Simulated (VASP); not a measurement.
# H4C in VASP: single point with r2SCAN

Aim: the single point of H4C with r2SCAN.

All numbers are computed with VASP 6.6.1; they aren't measurements. Logs are shortened: lines on timing, memory, paths and dates and some standing lists are left out, and cuts for length are marked.

## Step 1: The cell of the first run

The cell holds a disordered packing, 40 atoms: a = 7.388 Å, b = 7.388 Å, c = 7.388 Å, α = 90.00°, β = 90.00°, γ = 90.00°.

## Step 2: Single point, r2SCAN

The input, POSCAR:

```
H4C
1.0
    7.3876590000      0.0000000000      0.0000000000
    0.0000000000      7.3876590000      0.0000000000
    0.0000000000      0.0000000000      7.3876590000
C H
8 32
Direct
    0.4717191197      0.4516044934      0.6134419577
    0.4659256742      0.8301141133      0.1036999677
    0.3558908174     -0.0405676548      0.5319682460
    0.8998520370      0.2008078608      0.4103464981
    0.9409746714      0.6989223515      0.3779411042
    0.9736643232      0.8573487217      0.8246049256
    0.7721796580      0.3982046275      0.9888788857
    0.2348646574      0.3694675133      0.0738664305
    0.4070436927      0.4670220973      0.4805987932
    0.6191135785      0.4592523829      0.5576597404
    0.4725718932      0.3200607933      0.6842086241
    0.4046342691      0.5789520063      0.6723780835
    0.5759876031      0.9215503856      0.0827731762
    0.4006681954      0.8315895468      0.2273115205
    0.4925511586      0.6921813798      0.0672066753
    0.3526556924      0.8515146679      0.0049271359
    0.4500749155      0.0449804194      0.4500207711
    0.4351716829     -0.0851690637      0.6464429395
    0.3006229714     -0.1636783723      0.4541492779
    0.2619503689      0.0641610556      0.5902275674
    0.7662373155      0.1342103094      0.4580612072
    0.9676136920      0.1678474873      0.2814829434
    0.9936841968      0.2012139434      0.5267839244
    0.8630203424      0.3581107358      0.3934399246
    0.9838840694      0.8015258961      0.4738713576
    0.8720759851      0.5876151024      0.4427654281
    1.0598079852      0.6536712103      0.3038851685
    0.8462626659      0.7601596121      0.2895639877
    1.0839292934      0.8310481033      0.7251417533
    1.0289592414      0.9664225163      0.9075676070
    0.8919063536      0.7378521396      0.8689762210
    0.8801028851      0.9564870279      0.7583728486
    0.8876424859      0.4483693684      1.0762678678
    0.7080862828      0.3054959629      1.0810190346
    0.8380327246      0.3346391597      0.8834869070
    0.6898667088      0.5159415181      0.9490963240
    0.3138612651      0.4578175576      0.1612012682
    0.1403150849      0.2864236154      0.1546362657
    0.3211842886      0.2622616989      0.0031674445
    0.1237063053      0.4380954779     -0.0085006631
```

The input, INCAR.step1:

```
SYSTEM = H4C
PREC     = Accurate       ! precision mode
ENCUT    = 580            ! plane-wave cutoff, eV
ISMEAR   = -1             ! smearing method
SIGMA    = 0.02           ! smearing width, eV
LREAL    = Auto         
LASPH    = .True.         ! aspherical terms in the spheres
NELM     = 120            ! most SCF steps
NBANDS   = 58             ! bands
GGA      = PE             ! functional
ALGO     = Normal         ! electronic algorithm
EDIFF    = 1E-5           ! SCF threshold, eV
LWAVE    = .True.         ! write WAVECAR
LCHARG   = .False.        ! write CHGCAR
GGA_COMPAT= .False.
```

The input, INCAR.step2:

```
SYSTEM = H4C
PREC     = Accurate       ! precision mode
ENCUT    = 580            ! plane-wave cutoff, eV
EDIFF    = 1E-6           ! SCF threshold, eV
ISMEAR   = -1             ! smearing method
SIGMA    = 0.02           ! smearing width, eV
LREAL    = Auto         
LASPH    = .True.         ! aspherical terms in the spheres
NELM     = 120            ! most SCF steps
ALGO     = Normal         ! electronic algorithm
ISIF     = 2              ! what is computed and relaxed
LWAVE    = .False.        ! write WAVECAR
LCHARG   = .False.        ! write CHGCAR
METAGGA  = R2SCAN         ! meta-GGA
LMIXTAU  = .True.       
NBANDS   = 58             ! bands
ISTART   = 1            
GGA_COMPAT= .False.
```

The input, KPOINTS:

```
Automatic mesh
0
Gamma
  1 1 1
  0 0 0
```

Potentials or basis: VASP PAW PBE potentials, release 64 (C, H).

Run with:

```
$ cat potpaw_PBE.64/C/POTCAR potpaw_PBE.64/H/POTCAR > POTCAR
$ cp INCAR.step1 INCAR
$ mpirun -np 1 vasp_gam > vasp.out
$ cp INCAR.step2 INCAR
$ mpirun -np 1 vasp_gam > vasp.out
```

OUTCAR:

```text
SYSTEM = H4C
   PREC = Accurate
   ENCUT = 580
   EDIFF = 1E-6
   ISMEAR = -1
   LREAL = Auto
   LASPH = .True.
   NELM = 120
   ISIF = 2
   METAGGA = R2SCAN
   ISTART = 1

 ion  position               nearest neighbor table
   1  0.472  0.452  0.613-   9 1.10  11 1.10  12 1.15  10 1.17
   2  0.466  0.830  0.104-  14 1.03  13 1.07  15 1.07  16 1.12
   3  0.356  0.959  0.532-  18 1.08  17 1.12  20 1.12  19 1.15
   4  0.900  0.201  0.410-  22 1.10  23 1.10  21 1.16  24 1.20
   5  0.941  0.699  0.378-  28 1.06  26 1.08  25 1.09  27 1.09
   6  0.974  0.857  0.825-  30 1.09  29 1.11  31 1.12  32 1.12
   7  0.772  0.398  0.989-  35 1.03  34 1.08  36 1.10  33 1.13
   8  0.235  0.369  0.074-  37 1.09  38 1.10  40 1.14  39 1.14
   9  0.407  0.467  0.481-   1 1.10
  10  0.619  0.459  0.558-   1 1.17
  11  0.473  0.320  0.684-   1 1.10
  12  0.405  0.579  0.672-   1 1.15
  13  0.576  0.922  0.083-   2 1.07
  14  0.401  0.832  0.227-   2 1.03
[... 24 lines left out ...]
  39  0.321  0.262  0.003-   8 1.14
  40  0.124  0.438  0.991-   8 1.14

  LATTYP: Found a simple cubic cell.
 ALAT       =     7.3876590000

  Lattice vectors:

 A1 = (   7.3876590000,   0.0000000000,   0.0000000000)
 A2 = (   0.0000000000,   7.3876590000,   0.0000000000)
 A3 = (   0.0000000000,   0.0000000000,   7.3876590000)

Analysis of symmetry for initial positions (statically):
=====================================================================
 Subroutine PRICEL returns:
 Original cell was already a primitive cell.

 Routine SETGRP: Setting up the symmetry group for a
 simple cubic supercell.

 Subroutine GETGRP returns: Found  1 space group operations
 (whereof  1 operations were pure point group operations)
 out of a pool of 48 trial point group operations.

The static configuration has the point symmetry C_1 .

Analysis of symmetry for dynamics (positions and initial velocities):
=====================================================================
 Subroutine PRICEL returns:
 Original cell was already a primitive cell.

 Routine SETGRP: Setting up the symmetry group for a
 simple cubic supercell.

 Subroutine GETGRP returns: Found  1 space group operations
 (whereof  1 operations were pure point group operations)
 out of a pool of 48 trial point group operations.

The dynamic configuration has the point symmetry C_1 .

 Subroutine INISYM returns: Found  1 space group operations
 (whereof  1 operations are pure point group operations),
 and found     1 'primitive' translations

----------------------------------------------------------------------------------------

                                     Primitive cell

  volume of cell :     403.2000

  direct lattice vectors                    reciprocal lattice vectors
     7.387659000  0.000000000  0.000000000     0.135360877  0.000000000  0.000000000
     0.000000000  7.387659000  0.000000000     0.000000000  0.135360877  0.000000000
     0.000000000  0.000000000  7.387659000     0.000000000  0.000000000  0.135360877

  length of vectors
     7.387659000  7.387659000  7.387659000     0.135360877  0.135360877  0.135360877

  position of ions in fractional coordinates (direct lattice)
     0.471719120  0.451604493  0.613441958
     0.465925674  0.830114113  0.103699968
     0.355890817  0.959432345  0.531968246
     0.899852037  0.200807861  0.410346498
     0.940974671  0.698922352  0.377941104
     0.973664323  0.857348722  0.824604926
[... 32 lines left out ...]
     0.321184289  0.262261699  0.003167445
     0.123706305  0.438095478  0.991499337

  ion indices of the primitive-cell ions
   primitive index   ion index
                 1           1
                 2           2
                 3           3
                 4           4
                 5           5
                 6           6
[... 32 lines left out ...]
                39          39
                40          40

----------------------------------------------------------------------------------------

 KPOINTS: Automatic mesh

Automatic generation of k-mesh.
 Grid dimensions read from file:
 generate k-points for:    1    1    1

 Generating k-lattice:

  Cartesian coordinates                     Fractional coordinates (reciprocal lattice)
     0.135360877  0.000000000  0.000000000     1.000000000  0.000000000  0.000000000
     0.000000000  0.135360877  0.000000000     0.000000000  1.000000000  0.000000000
     0.000000000  0.000000000  0.135360877     0.000000000  0.000000000  1.000000000

  Length of vectors
     0.135360877  0.135360877  0.135360877

  Shift w.r.t. Gamma in fractional coordinates (k-lattice)
     0.000000000  0.000000000  0.000000000

 Subroutine IBZKPT returns following result:
 ===========================================

 Found      1 irreducible k-points:

 Following reciprocal coordinates:
            Coordinates               Weight
  0.000000  0.000000  0.000000      1.000000
   k-points           NKPTS =      1   k-points in BZ     NKDIM =      1   number of bands    NBANDS=     58
   number of dos      NEDOS =    301   number of ions     NIONS =     40
   total plane-waves  NPLWV = 216000
   dimension x,y,z NGX =    60 NGY =   60 NGZ =   60
   dimension x,y,z NGXF=   120 NGYF=  120 NGZF=  120
   ions per type =               8  32
   NGX,Y,Z   is equivalent  to a cutoff of  13.50, 13.50, 13.50 a.u.
   NGXF,Y,Z  is equivalent  to a cutoff of  27.00, 27.00, 27.00 a.u.
 SYSTEM =  H4C
   PREC   = accura    normal or accurate (medium, high low for compatibility)
   ISTART =      1    job   : 0-new  1-cont  2-samecut
   ICHARG =      0    charge: 1-file 2-atom 10-const
   ISPIN  =      1    spin polarized calculation?
   LNONCOLLINEAR =      F non collinear calculations
   LSORBIT =      F    spin-orbit coupling
   LASPH  =      T    aspherical Exc in radial PAW
   ENCUT  =  580.0 eV  42.63 Ry    6.53 a.u.  14.51 14.51 14.51*2*pi/ulx,y,z
   NELM   =    120;   NELMIN=  2; NELMDL=  0     # of ELM steps
   EDIFF  = 0.1E-05   stopping-criterion for ELM
   LREAL  =      T    real-space projection
   EDIFFG = 0.1E-04   stopping-criterion for IOM
   NSW    =      0    number of steps for IOM
[... 5 lines left out ...]
   TEBEG  =    0.0;   TEEND  =   0.0 temperature during run
   PSTRESS=    0.0 pullay stress
   NELECT =      64.0000    total number of electrons
   NUPDOWN=      -1.0000    fix difference up-down
   EMIN   =  10.00;   EMAX   =-10.00  energy-range for DOS
   EFERMI =   0.00;   METHOD = LEGACY
   ISMEAR =    -1;   SIGMA  =   0.02  broadening in eV -4-tet -1-fermi 0-gaus
   EFERMI_NEDOS =   21; number of points for ismear=-14 and -15
   IALGO  =     38    algorithm
   IMIX   =      4    mixing-type and parameters
     AMIX     =   0.40;   BMIX     =  1.00
     AMIX_MAG =   1.60;   BMIX_MAG =  1.00
  volume/ion in A,a.u.               =      10.08        68.02
  Fermi-wavevector in a.u.,A,eV,Ry     =   0.886396  1.675046 10.690078  0.785699
  Thomas-Fermi vector in A             =   2.007557
   LORBIT       =      0    0 simple, 1 ext, 2 COOP (PROOUT), +10 PAW based schemes
   METAGGA = R2SCAN    functional components
   LHFCALC =     F    Hartree Fock is set to
   AEXX    =    0.0000 exact exchange contribution
   IVDW    =     0    specifies the selected vdW correction
   LEPSILON=     F    determine dielectric tensor
   LRPA    =     F    only Hartree local field effects (RPA)
 non-spin polarized calculation
  energy-cutoff  :      580.00
  volume of cell :      403.20
 maximum number of plane-waves:      6447
 NGX is ok and might be reduce to    60

 number of electron      64.0000002 magnetization

 Free energy of the ion-electron system (eV)
  ---------------------------------------------------
  ext. energy  EPLUGINS =         0.00000000
  ---------------------------------------------------
  free energy    TOTEN  =      -197.03701410 eV

  energy without entropy =     -197.03701410  energy(sigma->0) =     -197.03701410

 E-fermi :  -5.2139     XC(G=0):  -6.5371

 val. band max:       -5.7076550069   @ k =   0.0000   0.0000   0.0000
 cond. band min:       1.4371911882   @ k =   0.0000   0.0000   0.0000
 fundamental gap:      7.1448461951
 Fermi energy:        -5.2138956988

 k-point     1 :       0.0000    0.0000    0.0000
  band No.  band energies     occupation
      1     -15.9305      2.00000
      2     -15.6609      2.00000
      3     -15.5395      2.00000
      4     -15.3717      2.00000
      5     -15.3423      2.00000
      6     -15.2180      2.00000
[... 36 lines left out ...]
     43       4.7330      0.00000
     44       4.7968      0.00000
 [bands above 44 left out]

------------------------ aborting loop because EDIFF is reached ----------------------------------------

  FORCE on cell =-STRESS in cart. coord.  units (eV):
  Direction    XX          YY          ZZ          XY          YZ          ZX
  --------------------------------------------------------------------------------------
  -------------------------------------------------------------------------------------
  Total       -6.0644614     -8.3050444      3.9462651      1.2205943      0.3848310      0.6341960
  in kB      -24.0980719    -33.0013736     15.6810926      4.8502196      1.5291853      2.5200754
  external PRESSURE =     -13.8061176 kB  Pullay stress =       0.0000000 kB

 VOLUME and BASIS-vectors are now :
 -----------------------------------------------------------------------------
  energy-cutoff  :      580.00
  volume of cell :      403.20
      direct lattice vectors                 reciprocal lattice vectors
     7.387659000  0.000000000  0.000000000     0.135360877  0.000000000  0.000000000
     0.000000000  7.387659000  0.000000000     0.000000000  0.135360877  0.000000000
     0.000000000  0.000000000  7.387659000     0.000000000  0.000000000  0.135360877

 POSITION                                       TOTAL-FORCE (eV/Angst)
 -----------------------------------------------------------------------------------
      3.48490      3.33630      4.53190         1.367536      1.451664     -1.562039
      3.44210      6.13260      0.76610        -1.538138     -0.689544     -2.836145
      2.62920      7.08796      3.93000         0.026096      0.786792     -0.406046
      6.64780      1.48350      3.03150        -1.696824      2.988804      0.934105
      6.95160      5.16340      2.79210         0.593460      0.174938      0.406467
      7.19310      6.33380      6.09190        -0.408037      1.549536     -1.592922
[... 32 lines left out ...]
      2.37280      1.93750      0.02340        -0.818893      1.532466      0.278897
      0.91390      3.23650      7.32486         2.085217     -0.227515      0.120586
 -----------------------------------------------------------------------------------
    total drift:                                0.000778     -0.000638     -0.001394

  FREE ENERGIE OF THE ION-ELECTRON SYSTEM (eV)
  ---------------------------------------------------
  free  energy   TOTEN  =      -197.0370140957 eV

  energy  without entropy=     -197.0370140957  energy(sigma->0) =     -197.03701410
```

Run time: 5.6 min. Hardware: 1 thread of Intel Xeon 8481C, shared host; peak memory 0.51 GiB.

Results:

| Property | Result |
| --- | --- |
| Free energy | -197.0370 eV |
| Pressure | -1.4 GPa |
| Largest force | 3.562 eV/Å |
| Band gap on the k mesh | 7.14 eV |

Forces in eV/Å, atoms in the order of the input:
```
C    1.368  1.452 -1.562
C   -1.538 -0.690 -2.836
C    0.026  0.787 -0.406
C   -1.697  2.989  0.934
C    0.593  0.175  0.406
C   -0.408  1.550 -1.593
C    0.774  2.114  2.723
C   -1.400 -1.538 -0.715
H   -0.555 -1.377 -0.021
H   -1.502  0.793  1.435
H   -0.915  0.730 -0.244
H    1.604 -1.574  0.466
H    0.423  0.321  0.085
H   -0.303  0.251  1.856
H    0.901 -0.565  0.183
H    0.677  0.618  0.327
H   -0.549 -0.845  0.018
H    0.236 -0.388  0.279
H    0.262  1.904  1.107
H   -0.021 -1.268 -0.681
H    1.782  0.337 -1.176
H   -0.676 -0.692  0.704
H   -0.125 -0.262 -0.555
H    0.489 -2.832  0.235
H   -0.118 -0.197  0.082
H    0.192  0.028  0.348
H   -0.081 -0.217 -0.128
H   -0.604  0.463 -0.918
H   -0.835 -0.359  0.594
H    0.237 -1.040  1.479
H    1.055  1.005  0.289
H   -0.033 -1.071 -0.491
H   -1.123  0.059 -0.695
H   -0.732 -0.350 -0.172
H    0.575 -1.112 -1.985
H    0.120 -0.718  0.036
H   -0.123  0.010 -0.206
H    0.759  0.205  0.397
H   -0.819  1.532  0.279
H    2.085 -0.228  0.121
```

Caveat: the k points lie up to 0.85 Å⁻¹ apart; the PAW data sets were made with another functional, which shifts forces and pressure a little.
